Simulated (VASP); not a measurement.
Ga4SbAs3: single point with PBEsol

The system is Ga4SbAs3.

```
Ga Sb As
1.0
     5.86765    0.00000    0.00000
     0.00000    5.86765    0.00000
     0.00000    0.00000    5.86765
Ga Sb As
4 1 3
Direct
  0.24179 0.75821 0.75821
  0.24179 0.24179 0.24179
  0.75821 0.75821 0.24179
  0.75821 0.24179 0.75821
  0.50000 0.50000 0.50000
  0.00000 0.50000 0.00000
  0.00000 0.00000 0.50000
  0.50000 0.00000 0.00000
```

| Property | Result |
| --- | --- |
| Program | VASP 6.6.1 |
| Task | single point |
| Functional | PBEsol |
| Potentials or basis | VASP PAW PBE potentials, release 64 (Ga_d, Sb, As) |
| Cutoff | 520 eV |
| k mesh | 6 × 6 × 6 |
| Occupations | gaussian, width 0.1 eV |
| Spin | no spin polarisation |
| Dipole correction | no |
| k mesh for the DOS | 9 × 9 × 9 |
| Occupations for the DOS | tetrahedron |
| Further INCAR settings | ALGO = Normal; EDIFF = 1e-06; NBANDS = 46 |

```yaml
Valence_electrons_inside_the_program's_atomic_spheres: Ga 11.61; Sb 2.52; As 2.77
```

Levels at points of the mesh, in eV from the Fermi level:
```tsv
k point	band 32	band 33	band 34	band 35	band 36	band 37	band 38	band 39	band 40	band 41
(0.00, 0.00, 0.00)	-2.49	-2.49	-0.26	0.00	0.00	0.00	1.34	1.34	1.34	1.40
```

Wall time 3.7 min on 1 thread of Intel(R) Xeon(R) 6975P-C (Granite Rapids), on a shared host, peak memory 0.48 GiB.

Caveat: spin-orbit coupling is left out, which moves the levels of the heavy elements.
